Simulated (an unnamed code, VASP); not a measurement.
Given: the input of a run of the unnamed code on Hg.

input.yaml

```yaml
crystal:
  lattice:
    - [-2.8699464575, 2.8699464575, 1.5404506332]
    - [2.8699464575, -2.8699464575, 1.5404506332]
    - [2.8699464575, 2.8699464575, -1.5404506332]
  atoms:
    - { symbol: Hg, position: [0.0, 0.0, 0.0] }
    - { symbol: Hg, position: [0.75, 0.25, 0.5] }
hamiltonian:
  xc: pbe
  pseudopotentials: { kind: paw }
kpoints:
  mp_grid: { grid: [10, 10, 10] }
scf:
  occupations: { method: fermi_dirac, width: 0.05 }
output:
  forces: true
  stress: true
  eigenvalues: true
```

Potentials or basis: unnamed-code PAW.

Command:

```bash
$ dft run input.yaml --threads 2 --pin off --max-ram 5120MiB --backend cpu --events-out ev --progress --plain --runs-dir out
```

Problem. Translate it to VASP 6.6.1. Potentials there: VASP PAW PBE potentials, release 64 (Hg_sv_GW).

Solution. As run (the cutoff follows the program's own potentials):

INCAR

```
SYSTEM = Hg
PREC = Accurate
ENCUT = 550
EDIFF = 1E-6
ISMEAR = -1
SIGMA = 0.05
LREAL = .False.
LASPH = .True.
NELM = 120
ALGO = Normal
ISIF = 2
LWAVE = .False.
LCHARG = .False.
GGA = PE
NBANDS = 27
GGA_COMPAT = .False.
```

File KPOINTS:

```
regular mesh
0
Gamma
  10 10 10
  0 0 0
```

POSCAR

```
Hg
1.0
   -2.8699464575      2.8699464575      1.5404506332
    2.8699464575     -2.8699464575      1.5404506332
    2.8699464575      2.8699464575     -1.5404506332
Hg
2
Direct
    0.0000000000      0.0000000000      0.0000000000
    0.7500000000      0.2500000000      0.5000000000
```

Potentials or basis: VASP PAW PBE potentials, release 64 (Hg_sv_GW).

The run is started by

```console
$ cat potpaw_PBE.64/Hg_sv_GW/POTCAR > POTCAR
$ mpirun -np 1 vasp_std > vasp.out
```

Both were run:

|  | VASP | unnamed code | unnamed code less VASP |
| --- | --- | --- | --- |
| gap on the k mesh at the Fermi level (eV) | none | none | - |
| pressure (GPa) | 3.4 | 3.6 | +0.26 |
| traceless stress, the component that is largest in VASP (GPa) | -0.11 | -0.11 | 0.000 |

A gap of «none» marks a metal or a gap that the smearing closes. With one functional, cell and mesh, what is left measures potentials, basis and numerics.

Spin-orbit coupling is off throughout.

Run times:

|  | unnamed code | VASP |
| --- | --- | --- |
| wall time | 3.3 s | not given |
| run on | 2 threads | 1 core |
| processor | Arm Neoverse V1 | Intel Xeon 6975P-C (Granite Rapids) |
| launch command | `dft run input.yaml --threads 2 --pin off --max-ram 5120MiB --backend cpu --events-out ev --progress --plain --runs-dir out` | `mpirun -np 1 vasp_std > vasp.out` |

Each time is that of a single run on a shared host, so it is rough. A run may also have computed things that aren't shown. The unnamed code was a development build.
